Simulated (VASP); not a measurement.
Crystal: ZnBi3.

```
CELL_PARAMETERS angstrom
5.32000 0.00000 0.00000
0.00000 5.32000 0.00000
0.00000 0.00000 5.32000
ATOMIC_POSITIONS crystal
Zn 0.00000 0.00000 0.00000
Bi 0.50000 0.00000 0.00000
Bi 0.00000 0.00000 0.50000
Bi 0.00000 0.50000 0.00000
```

| Item | Value |
| --- | --- |
| Program | VASP 6.6.1 |
| Task | relaxation of cell and atoms |
| Functional | PBE |
| Potentials or basis | VASP PAW PBE potentials, release 64 (Zn, Bi_d) |
| Cutoff | 500 eV |
| k mesh | 4 × 4 × 4 |
| Occupations | gaussian, width 0.1 eV |
| Spin | no spin polarisation |

At the start: pressure 3.5 GPa; volume 37.64 Å³/atom.

Q: Where does the relaxation end?

A: Over 3 steps the energy falls by 37.1 meV/atom and the volume is 41.28 Å³/atom (+9.7 %); space group Pm-3m (No. 221, to 0.1 Å) before and after.

The path:
```tsv
step	energy change (eV)	largest force (eV/Å)	pressure (GPa)	volume (Å³)
1	0.0000	0.0000	3.55	150.57
2	-0.1384	0.0000	-0.74	169.48
3	-0.1485	0.0000	0.01	165.14
```

Final structure:
```yaml
crystal:
  lattice:
    - [5.48633, 0.00000, 0.00000]
    - [0.00000, 5.48633, 0.00000]
    - [0.00000, 0.00000, 5.48633]
  atoms:
    - { symbol: Zn, position: [0.00000, 0.00000, 0.00000] }
    - { symbol: Bi, position: [0.50000, 0.00000, 0.00000] }
    - { symbol: Bi, position: [0.00000, 0.00000, 0.50000] }
    - { symbol: Bi, position: [0.00000, 0.50000, 0.00000] }
```

The PBE cell relaxation behind this (4 atoms in its input) took 1.8 min of wall time on one MPI rank of Intel Xeon 8481C. Command: `mpirun -np 1 vasp_std > vasp.out`. The host was shared with other jobs, which can slow a run.
